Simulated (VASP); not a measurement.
Runs of VASP 6.6.1 on Ir. The structure is that of space group P6_3/mmc (No. 194), or close to it. The cells are those of the table. This isn't the form of Ir at room conditions, which is fcc.

```csv
cell,gap on the mesh (eV),pressure (GPa)
"a = 2.516, b = 2.516, c = 4.532 Å, angles 90.0, 90.0, 120.0°, 2 atoms",none,70.7
"a = 2.624, b = 2.624, c = 4.035 Å, angles 90.0, 90.0, 120.0°, 2 atoms",none,90.7
"a = 2.705, b = 2.705, c = 4.532 Å, angles 90.0, 90.0, 120.0°, 2 atoms",none,(b)
"a = 2.705, b = 2.705, c = 4.503 Å, angles 90.0, 90.0, 120.0°, 2 atoms",none,-7.3
"a = 2.832, b = 2.831, c = 4.167 Å, angles 90.0, 90.0, 120.0°, 2 atoms",none,(a)
```

Alike in all rows: task single point; level LDA; potentials or basis VASP PAW LDA potentials, release 64 (Ir); no spin polarisation; k mesh 18 × 18 × 10; cutoff (eV) 520; smearing gaussian 0.15 eV.

Q: Estimate the missing entries.

A: (a) -7.9; (b) -9.5.

Caveats: spin-orbit coupling is left out, which moves the levels of the heavy elements; the stress differs along the axes, from 23 to 95 GPa (at least some runs); the stress differs along the axes, from 77 to 118 GPa (at least some runs); the stress differs along the axes, from -17 to -6 GPa (at least some runs); the stress differs along the axes, from -14 to -4 GPa (at least some runs); the stress differs along the axes, from -17 to 10 GPa (at least some runs).

A k mesh can miss the band edges, and the runs leave out spin-orbit coupling on Ir.

A gap of «none» marks levels without a gap at the run's occupations.

Cost: 5 timed runs behind this (LDA single point; inputs of 2 atoms) took 33 s to 1.8 min of wall time each (median 41 s), on one MPI rank of various Intel Xeon processors. Launch command: `mpirun -np 1 vasp_std > vasp.out`. The hosts were shared, so the times are rough.
